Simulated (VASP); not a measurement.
# Rh (Fm-3m) in VASP: further runs

The runs below take Rh through single point, with PBE.

Everything below comes from runs of VASP 6.6.1. Logs are shortened: lines on timing, memory, paths and dates and some standing lists are left out, and cuts for length are marked.

### Step 1. The cell of the first run

Symmetry: Fm-3m, No. 225, cubic system. Conventional cell: a = 3.836 Å, b = 3.836 Å, c = 3.836 Å, α = 90.00°, β = 90.00°, γ = 90.00°. Rh (site symmetry m-3m) has 12 Rh at 2.71 Å within 3.6 Å.

### Step 2. Single point, PBE

INCAR

```
PREC = Accurate
ENCUT = 500
EDIFF = 1E-6
ISMEAR = 0
SIGMA = 0.1
LREAL = False
LASPH = True
NELM = 120
ALGO = Normal
ISIF = 2
LWAVE = False
LCHARG = False
GGA = PE
NBANDS = 14
GGA_COMPAT = False
```

KPOINTS

```
Automatic mesh
0
Gamma
  8 8 8
```

POSCAR

```
Rh
1.0
    0.0000000000      1.9177922753      1.9177922753
    1.9177922753      0.0000000000      1.9177922753
    1.9177922753      1.9177922753      0.0000000000
Rh
1
Direct
    0.0000000000      0.0000000000      0.0000000000
```

Potentials or basis: VASP PAW PBE potentials, release 64 (Rh_pv).

The run is started by

```bash
$ cat potpaw_PBE.64/Rh_pv/POTCAR > POTCAR
$ mpirun -np 1 vasp_std > vasp.out
```

OUTCAR:

```text
PREC = Accurate
   ENCUT = 500
   EDIFF = 1E-6
   ISMEAR = 0
   LREAL = False
   LASPH = True
   NELM = 120
   ISIF = 2
   GGA = PE

 ion  position               nearest neighbor table
   1  0.000  0.000  0.000-

  LATTYP: Found a face centered cubic cell.
 ALAT       =     3.8355845506

  Lattice vectors:

 A1 = (   0.0000000000,   1.9177922753,   1.9177922753)
 A2 = (   1.9177922753,   0.0000000000,   1.9177922753)
 A3 = (   1.9177922753,   1.9177922753,   0.0000000000)

Analysis of symmetry for initial positions (statically):
=====================================================================
 Subroutine PRICEL returns:
 Original cell was already a primitive cell.

 Routine SETGRP: Setting up the symmetry group for a
 face centered cubic supercell.

 Subroutine GETGRP returns: Found 48 space group operations
 (whereof 48 operations were pure point group operations)
 out of a pool of 48 trial point group operations.

The static configuration has the point symmetry O_h .

Analysis of symmetry for dynamics (positions and initial velocities):
=====================================================================
 Subroutine PRICEL returns:
 Original cell was already a primitive cell.

 Routine SETGRP: Setting up the symmetry group for a
 face centered cubic supercell.

 Subroutine GETGRP returns: Found 48 space group operations
 (whereof 48 operations were pure point group operations)
 out of a pool of 48 trial point group operations.

The dynamic configuration has the point symmetry O_h .

 Subroutine INISYM returns: Found 48 space group operations
 (whereof 48 operations are pure point group operations),
 and found     1 'primitive' translations

----------------------------------------------------------------------------------------

                                     Primitive cell

  volume of cell :      14.1070

  direct lattice vectors                    reciprocal lattice vectors
     0.000000000  1.917792275  1.917792275    -0.260716453  0.260716453  0.260716453
     1.917792275  0.000000000  1.917792275     0.260716453 -0.260716453  0.260716453
     1.917792275  1.917792275  0.000000000     0.260716453  0.260716453 -0.260716453

  length of vectors
     2.712167846  2.712167846  2.712167846     0.451574143  0.451574143  0.451574143

  position of ions in fractional coordinates (direct lattice)
     0.000000000  0.000000000  0.000000000

  ion indices of the primitive-cell ions
   primitive index   ion index
                 1           1

----------------------------------------------------------------------------------------

 KPOINTS: Automatic mesh

Automatic generation of k-mesh.
 Grid dimensions read from file:
 generate k-points for:    8    8    8

 Generating k-lattice:

  Cartesian coordinates                     Fractional coordinates (reciprocal lattice)
    -0.032589557  0.032589557  0.032589557     0.125000000  0.000000000  0.000000000
     0.032589557 -0.032589557  0.032589557     0.000000000  0.125000000  0.000000000
     0.032589557  0.032589557 -0.032589557     0.000000000  0.000000000  0.125000000

  Length of vectors
     0.056446768  0.056446768  0.056446768

  Shift w.r.t. Gamma in fractional coordinates (k-lattice)
     0.000000000  0.000000000  0.000000000

 Subroutine IBZKPT returns following result:
 ===========================================

 Found     29 irreducible k-points:

 Following reciprocal coordinates:
            Coordinates               Weight
  0.000000  0.000000  0.000000      1.000000
  0.125000  0.000000  0.000000      8.000000
  0.250000  0.000000  0.000000      8.000000
  0.375000  0.000000  0.000000      8.000000
  0.500000  0.000000  0.000000      4.000000
  0.125000  0.125000  0.000000      6.000000
[... 16 lines left out ...]
  0.500000  0.250000  0.125000     48.000000
 -0.375000  0.250000  0.125000     24.000000
 [... further k-points ...]
   k-points           NKPTS =     29   k-points in BZ     NKDIM =     29   number of bands    NBANDS=     14
   number of dos      NEDOS =    301   number of ions     NIONS =      1
   total plane-waves  NPLWV =   8000
   dimension x,y,z NGX =    20 NGY =   20 NGZ =   20
   dimension x,y,z NGXF=    40 NGYF=   40 NGZF=   40
   ions per type =               1
   NGX,Y,Z   is equivalent  to a cutoff of  12.26, 12.26, 12.26 a.u.
   NGXF,Y,Z  is equivalent  to a cutoff of  24.52, 24.52, 24.52 a.u.
 SYSTEM =  unknown system
   PREC   = accura    normal or accurate (medium, high low for compatibility)
   ISTART =      0    job   : 0-new  1-cont  2-samecut
   ICHARG =      2    charge: 1-file 2-atom 10-const
   ISPIN  =      1    spin polarized calculation?
   LNONCOLLINEAR =      F non collinear calculations
   LSORBIT =      F    spin-orbit coupling
   LASPH  =      T    aspherical Exc in radial PAW
   ENCUT  =  500.0 eV  36.75 Ry    6.06 a.u.   4.94  4.94  4.94*2*pi/ulx,y,z
   NELM   =    120;   NELMIN=  2; NELMDL= -5     # of ELM steps
   EDIFF  = 0.1E-05   stopping-criterion for ELM
   LREAL  =      F    real-space projection
   EDIFFG = 0.1E-04   stopping-criterion for IOM
   NSW    =      0    number of steps for IOM
   IBRION =     -1    ionic relax: 0-MD 1-quasi-New 2-CG
   NFREE  =      0    steps in history (QN), initial steepest desc. (CG)
   ISIF   =      2    stress and relaxation
   ISYM   =      2    0-nonsym 1-usesym 2-fastsym
   POTIM  = 0.5000    time-step for ionic-motion
   TEBEG  =    0.0;   TEEND  =   0.0 temperature during run
   PSTRESS=    0.0 pullay stress
   NELECT =      15.0000    total number of electrons
   NUPDOWN=      -1.0000    fix difference up-down
   EMIN   =  10.00;   EMAX   =-10.00  energy-range for DOS
   EFERMI =   0.00;   METHOD = LEGACY
   ISMEAR =     0;   SIGMA  =   0.10  broadening in eV -4-tet -1-fermi 0-gaus
   EFERMI_NEDOS =   21; number of points for ismear=-14 and -15
   IALGO  =     38    algorithm
   IMIX   =      4    mixing-type and parameters
     AMIX     =   0.40;   BMIX     =  1.00
     AMIX_MAG =   1.60;   BMIX_MAG =  1.00
  volume/ion in A,a.u.               =      14.11        95.20
  Fermi-wavevector in a.u.,A,eV,Ry     =   1.670938  3.157615 37.987929  2.792034
  Thomas-Fermi vector in A             =   2.756348
   LORBIT       =      0    0 simple, 1 ext, 2 COOP (PROOUT), +10 PAW based schemes
   GGA     = PE    functional components
   LHFCALC =     F    Hartree Fock is set to
   AEXX    =    0.0000 exact exchange contribution
   IVDW    =     0    specifies the selected vdW correction
   LEPSILON=     F    determine dielectric tensor
   LRPA    =     F    only Hartree local field effects (RPA)
 non-spin polarized calculation
 Gauss-broadening in eV      SIGMA  =   0.10
  energy-cutoff  :      500.00
  volume of cell :       14.11
 maximum number of plane-waves:       370
   NGX =  9   NGY =  9   NGZ =  9

 number of electron      15.0000002 magnetization

 Free energy of the ion-electron system (eV)
  ---------------------------------------------------
  ext. energy  EPLUGINS =         0.00000000
  ---------------------------------------------------
  free energy    TOTEN  =        -7.23242739 eV

  energy without entropy =       -7.22219091  energy(sigma->0) =       -7.22730915

 E-fermi :  11.4701     XC(G=0): -13.8614

 val. band max:       11.4456002790   @ k =  -0.3750   0.2500   0.0000
 cond. band min:      11.5320302416   @ k =   0.3750   0.0000   0.0000
 fundamental gap:      0.0864299626
 Fermi energy:        11.4700666890

 k-point     1 :       0.0000    0.0000    0.0000
  band No.  band energies     occupation
      1     -34.8643      2.00000
      2     -34.8643      2.00000
      3     -34.8643      2.00000
      4       3.6682      2.00000
      5       8.4977      2.00000
      6       8.4977      2.00000
      7       8.4977      2.00000
      8      10.5094      2.00000
      9      10.5094      2.00000
     10      27.4393      0.00000
     11      32.1110      0.00000
     12      32.7667      0.00000
     13      32.7667      0.00000
     14      32.7667      0.00000

 k-point     2 :       0.1250    0.0000    0.0000
  band No.  band energies     occupation
      1     -34.9654      2.00000
      2     -34.8781      2.00000
      3     -34.8781      2.00000
      4       4.2575      2.00000
      5       8.2731      2.00000
      6       8.7048      2.00000
      7       8.7048      2.00000
      8      10.4152      2.00000
      9      10.4152      2.00000
     10      28.2054      0.00000
     11      30.2171      0.00000
     12      32.1121      0.00000
     13      33.6169      0.00000
     14      33.6169      0.00000

 k-point     3 :       0.2500    0.0000    0.0000
  band No.  band energies     occupation
      1     -35.2051      2.00000
      2     -34.9112      2.00000
      3     -34.9112      2.00000
      4       5.4403      2.00000
      5       8.3648      2.00000
      6       8.8480      2.00000
      7       8.8480      2.00000
      8      10.6672      2.00000
      9      10.6672      2.00000
     10      26.3584      0.00000
     11      28.9181      0.00000
     12      32.1110      0.00000
     13      35.5439      0.00000
     14      35.5439      0.00000
[... 324 lines left out ...]
 k-point    23 :       0.5000    0.2500    0.1250
  band No.  band energies     occupation
      1     -35.3895      2.00000
      2     -35.1100      2.00000
      3     -34.9927      2.00000
      4       6.6969      2.00000
      5       7.7084      2.00000
      6       8.2073      2.00000
      7       9.8116      2.00000
      8      11.3370      1.94018
      9      14.4972      0.00000
     10      22.8456      0.00000
     11      27.0827      0.00000
     12      28.9734      0.00000
     13      32.1123      0.00000
     14      33.5854      0.00000

 k-point    24 :      -0.3750    0.2500    0.1250
  band No.  band energies     occupation
      1     -35.4438      2.00000
      2     -35.1333      2.00000
      3     -35.0140      2.00000
      4       6.6302      2.00000
      5       7.4779      2.00000
      6       8.8944      2.00000
      7       9.5357      2.00000
      8      11.8197      0.00000
      9      16.7555      0.00000
     10      19.6659      0.00000
     11      27.3306      0.00000
     12      27.9967      0.00000
     13      32.1123      0.00000
     14      32.4164      0.00000

 [... further k-points ...]

------------------------ aborting loop because EDIFF is reached ----------------------------------------

  FORCE on cell =-STRESS in cart. coord.  units (eV):
  Direction    XX          YY          ZZ          XY          YZ          ZX
  --------------------------------------------------------------------------------------
  -------------------------------------------------------------------------------------
  Total       -0.0189973     -0.0189973     -0.0189973     -0.0000000      0.0000000     -0.0000000
  in kB       -2.1575828     -2.1575828     -2.1575828     -0.0000000      0.0000000     -0.0000000
  external PRESSURE =      -2.1575828 kB  Pullay stress =       0.0000000 kB

 VOLUME and BASIS-vectors are now :
 -----------------------------------------------------------------------------
  energy-cutoff  :      500.00
  volume of cell :       14.11
      direct lattice vectors                 reciprocal lattice vectors
     0.000000000  1.917792275  1.917792275    -0.260716453  0.260716453  0.260716453
     1.917792275  0.000000000  1.917792275     0.260716453 -0.260716453  0.260716453
     1.917792275  1.917792275  0.000000000     0.260716453  0.260716453 -0.260716453

 POSITION                                       TOTAL-FORCE (eV/Angst)
 -----------------------------------------------------------------------------------
      0.00000      0.00000      0.00000         0.000000      0.000000     -0.000000
 -----------------------------------------------------------------------------------
    total drift:                               -0.000000     -0.000000     -0.000000

  FREE ENERGIE OF THE ION-ELECTRON SYSTEM (eV)
  ---------------------------------------------------
  free  energy   TOTEN  =        -7.2324273858 eV

  energy  without entropy=       -7.2221909054  energy(sigma->0) =       -7.22730915
```

Run time: 2.9 s. Hardware: 1 thread of AMD EPYC 9R45 (Zen 5), shared host; peak memory 0.09 GiB.

Results:

```yaml
Free_energy: -7.2324 eV
Pressure: -0.2 GPa
Band_gap_on_the_k_mesh: zero (an odd number of electrons rules out a gap without spin polarisation)
```

### Step 3. Single point, PBE (12.78 Å³/atom)

This run uses another cell than the first one, of 12.78 Å³/atom.

INCAR

```
SYSTEM = Rh
PREC     = Accurate       ! precision mode
ENCUT    = 500            ! plane-wave cutoff, eV
EDIFF    = 1E-6           ! SCF threshold, eV
ISMEAR   = 0              ! smearing method
SIGMA    = 0.1            ! smearing width, eV
LREAL    = .FALSE.        ! projectors in reciprocal space
LASPH    = .TRUE.         ! aspherical terms in the spheres
NELM     = 120            ! most SCF steps
ALGO     = Normal         ! electronic algorithm
ISIF     = 2              ! what is computed and relaxed
LWAVE    = .FALSE.        ! write WAVECAR
LCHARG   = .FALSE.        ! write CHGCAR
GGA      = PE             ! functional
NBANDS   = 14             ! bands
GGA_COMPAT= .FALSE.
```

KPOINTS

```
regular mesh
0
G
  18 18 18
  0 0 0
```

POSCAR

```
Rh
1.0
    0.0000000000      1.8556546768      1.8556546768
    1.8556546768      0.0000000000      1.8556546768
    1.8556546768      1.8556546768      0.0000000000
Rh
1
Direct
    0.0000000000      0.0000000000      0.0000000000
```

Potentials or basis: VASP PAW PBE potentials, release 64 (Rh_pv).

The run is started by

```bash
$ cat potpaw_PBE.64/Rh_pv/POTCAR > POTCAR
$ mpirun -np 1 vasp_std > vasp.out
```

Wall time 13 s (1 thread of AMD EPYC 9R45 (Zen 5), shared host); peak memory 0.12 GiB.

Results (log left out):

```
Free energy            : -7.1494 eV
Pressure               : 31.1 GPa
Band gap on the k mesh : zero (an odd number of electrons rules out a gap without spin polarisation)
```

Levels at points of the mesh, in eV from the Fermi level:
```
           k point  band 4  band 5  band 6  band 7  band 8  band 9  band 10  band 11
(0.00, 0.00, 0.00)   -8.51   -3.46   -3.46   -3.46   -1.12   -1.12    15.91    20.30
(0.50, 0.00, 0.00)   -6.76   -3.55   -3.55    0.64    0.64    0.66     9.43    15.45
(0.50, 0.50, 0.00)   -7.05   -6.65    0.61    1.12    1.12    3.37    13.24    13.75
```

Caveat: the cell stands under pressure.

### Step 4. Single point, PBE (13.20 Å³/atom)

This run uses another cell than the first one, of 13.20 Å³/atom.

INCAR

```
PREC = Accurate
ENCUT = 500
EDIFF = 1E-6
ISMEAR = 0
SIGMA = 0.1
LREAL = False
LASPH = True
NELM = 120
ALGO = Normal
ISIF = 2
LWAVE = False
LCHARG = True
GGA = PE
LELF = True
LVHAR = True
NBANDS = 14
GGA_COMPAT = False
```

KPOINTS

```
regular mesh
0
Gamma
  18 18 18
```

POSCAR

```
Rh
1.0
    0.0000000000      1.8758264167      1.8758264167
    1.8758264167      0.0000000000      1.8758264167
    1.8758264167      1.8758264167      0.0000000000
Rh
1
Direct
    0.0000000000      0.0000000000      0.0000000000
```

The run is started by

```bash
$ cat potpaw_PBE.64/Rh_pv/POTCAR > POTCAR
$ mpirun -np 1 vasp_std > vasp.out
```

Run time: 14 s. Hardware: 1 thread of AMD EPYC 9R45 (Zen 5), shared host; peak memory 0.12 GiB.

Results (log left out):

* Free energy: -7.2147 eV
* Pressure: 18.8 GPa
* Band gap on the k mesh: zero (an odd number of electrons rules out a gap without spin polarisation)

Levels at points of the mesh, in eV from the Fermi level:
| k point | band 4 | band 5 | band 6 | band 7 | band 8 | band 9 | band 10 | band 11 |
| --- | --- | --- | --- | --- | --- | --- | --- | --- |
| (0.00, 0.00, 0.00) | -8.27 | -3.29 | -3.29 | -3.29 | -1.06 | -1.06 | 15.95 | 20.39 |
| (0.50, 0.00, 0.00) | -6.47 | -3.37 | -3.37 | 0.61 | 0.61 | 0.69 | 9.07 | 15.48 |
| (0.50, 0.50, 0.00) | -6.72 | -6.33 | 0.57 | 1.05 | 1.05 | 3.32 | 12.80 | 13.56 |

Caveat: the cell stands under pressure.

### Step 5. Single point, PBE (13.62 Å³/atom)

This run uses another cell than the first one, of 13.62 Å³/atom.

INCAR

```
SYSTEM = Rh
  ALGO = Normal
  EDIFF = 1E-6
  ENCUT = 500
  GGA = PE
  GGA_COMPAT = .False.
  ISIF = 2
  ISMEAR = 0
  LASPH = .True.
  LCHARG = .False.
  LREAL = .False.
  LWAVE = .False.
  NBANDS = 14
  NELM = 120
  PREC = Accurate
  SIGMA = 0.1
```

KPOINTS

```
k-points
0
Gamma
  18 18 18
  0 0 0
```

POSCAR

```
Rh
1.0
    0.0000000000      1.8955734091      1.8955734091
    1.8955734091      0.0000000000      1.8955734091
    1.8955734091      1.8955734091      0.0000000000
Rh
1
Direct
    0.0000000000      0.0000000000      0.0000000000
```

The run is started by

```bash
$ cat potpaw_PBE.64/Rh_pv/POTCAR > POTCAR
$ mpirun -np 1 vasp_std > vasp.out
```

It took 14 s on 1 thread of AMD EPYC 9R45 (Zen 5), shared host; peak memory 0.12 GiB.

The run converged. Its results:

```
Free energy            : -7.2504 eV
Pressure               : 8.6 GPa
Band gap on the k mesh : zero (an odd number of electrons rules out a gap without spin polarisation)
```

Levels at points of the mesh, in eV from the Fermi level:
```csv
k point,band 4,band 5,band 6,band 7,band 8,band 9,band 10,band 11
"(0.00, 0.00, 0.00)",-8.03,-3.13,-3.13,-3.13,-1.01,-1.01,15.99,20.49
"(0.50, 0.00, 0.00)",-6.20,-3.21,-3.21,0.57,0.57,0.72,8.73,15.50
"(0.50, 0.50, 0.00)",-6.41,-6.04,0.54,1.00,1.00,3.27,12.39,13.38
```

Caveat: the cell stands under pressure.

### Step 6. Summary

```tsv
cell	k mesh	gap on the mesh (eV)	pressure (GPa)
a = 2.712 Å, angles 60.0°, 1 atom	8 × 8 × 8	none	-0.2
a = 2.624 Å, angles 60.0°, 1 atom	18 × 18 × 18	none	31.1
a = 2.653 Å, angles 60.0°, 1 atom	18 × 18 × 18	none	18.8
a = 2.681 Å, angles 60.0°, 1 atom	18 × 18 × 18	none	8.6
```

Alike in all rows: task single point; level PBE; potentials or basis VASP PAW PBE potentials, release 64 (Rh_pv); no spin polarisation; cutoff (eV) 500; smearing gaussian 0.1 eV.

Caveats: the cell stands under pressure (at least some runs).

Absolute energies hang on the potentials; compare differences alone.

The gap in the log of VASP goes by the Fermi energy; the results here count the filled bands.